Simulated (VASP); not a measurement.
A run of VASP 6.6.1 is set up as follows.

INCAR

```
SYSTEM = C
PREC     = Accurate       ! precision mode
ENCUT    = 520            ! plane-wave cutoff, eV
EDIFF    = 1E-7           ! SCF threshold, eV
ISMEAR   = 0              ! smearing method
SIGMA    = 0.01           ! smearing width, eV
LREAL    = .FALSE.        ! projectors in reciprocal space
LASPH    = .TRUE.         ! aspherical terms in the spheres
NELM     = 60             ! most SCF steps
ALGO     = Normal         ! electronic algorithm
ISIF     = 2              ! what is computed and relaxed
LWAVE    = .FALSE.        ! write WAVECAR
LCHARG   = .TRUE.         ! write CHGCAR
GGA      = PE             ! functional
LELF     = .TRUE.         ! ELF
LVHAR    = .TRUE.       
NBANDS   = 36             ! bands
```

Contents of KPOINTS:

```
Automatic mesh
0
G
  18 18 2
  0 0 0
```

POSCAR

```
C
1.0
    2.5405117460      0.0000000000      0.0000000000
   -1.2702558730      2.2001477107      0.0000000000
    0.0000000000      0.0000000000     26.2786677805
C
12
Direct
    0.0000000000      0.0000000000      0.9176517057
    0.3333333333      0.6666666667      0.9176514292
    0.0000000000      0.0000000000      0.7490152374
    0.3333333333      0.6666666667      0.7490149610
    0.6666666667      0.3333333333      0.2509850390
    0.0000000000      0.0000000000      0.2509847626
    0.6666666667      0.3333333333      0.0823485708
    0.0000000000      0.0000000000      0.0823482943
    0.3333333333      0.6666666667      0.5843183723
    0.6666666667      0.3333333333      0.5843180959
    0.3333333333      0.6666666667      0.4156819041
    0.6666666667      0.3333333333      0.4156816277
```

Potentials or basis: VASP PAW PBE potentials, release 64 (C).

Launch:

```console
$ cat potpaw_PBE.64/C/POTCAR > POTCAR
$ mpirun -np 1 vasp_std > vasp.out
```

**Question.** Estimate the pressure.

**Answer.** -16.1 GPa.

Stress tensor (GPa, compression positive):
```
-24.15   0.00   0.00
  0.00 -24.15   0.00
  0.00   0.00  -0.04
```

Caveat: the cell differs from its parent crystal (biaxial strain in the a-b plane: +3.0 %, then relaxed in part); the stress differs along the axes, from -24 to -0 GPa; this functional lacks dispersion, which binds layers or chains, so the pressure and a relaxed spacing across them are unreliable.

The PBE single point behind this (12 atoms in its input) needed 5.5 min (wall time) on one MPI rank of Intel Xeon Platinum 8559C (Emerald Rapids). The host was shared with other jobs.
